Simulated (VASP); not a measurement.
Input of a VASP 6.6.1 run:

INCAR

```
ALGO     = Normal         # electronic algorithm
EDIFF    = 1E-6           # SCF threshold, eV
ENCUT    = 500            # plane-wave cutoff, eV
GGA_COMPAT= F            
ISIF     = 2              # what is computed and relaxed
ISMEAR   = 0              # smearing method
LASPH    = T              # aspherical terms in the spheres
LCHARG   = F              # write CHGCAR
LREAL    = F              # projectors in reciprocal space
LWAVE    = F              # write WAVECAR
NBANDS   = 16             # bands
NELM     = 120            # most SCF steps
PREC     = Accurate       # precision mode
SIGMA    = 0.1            # smearing width, eV
```

File KPOINTS:

```
k-points
0
Gamma
  12 12 12
```

Contents of POSCAR:

```
GaSb
1.0
    0.0000000000      3.0244648486      3.0244648486
    3.0244648486      0.0000000000      3.0244648486
    3.0244648486      3.0244648486      0.0000000000
Ga Sb
1 1
Direct
    0.0000000000      0.0000000000      0.0000000000
    0.2500000000      0.2500000000      0.2500000000
```

Potentials or basis: VASP PAW LDA potentials, release 64 (Ga_d, Sb).

Launch:

```console
$ cat potpaw_LDA.64/Ga_d/POTCAR potpaw_LDA.64/Sb/POTCAR > POTCAR
$ mpirun -np 1 vasp_std > vasp.out
```

**Question.** What does it give for the band gap on the k mesh?

**Answer.** 0.12 eV.

**Question.** Estimate the pressure.

**Answer.** 0.2 GPa.

Caveat: semilocal functionals underestimate gaps, and a narrow one can read as zero; spin-orbit coupling is left out, which moves the levels of the heavy elements. A k mesh can miss the band edges.

Timing: the LDA single point behind this (2 atoms in its input) took 34 s (wall time) on one MPI rank of Intel Xeon (Emerald Rapids). The host was shared with other jobs, which can slow a run.
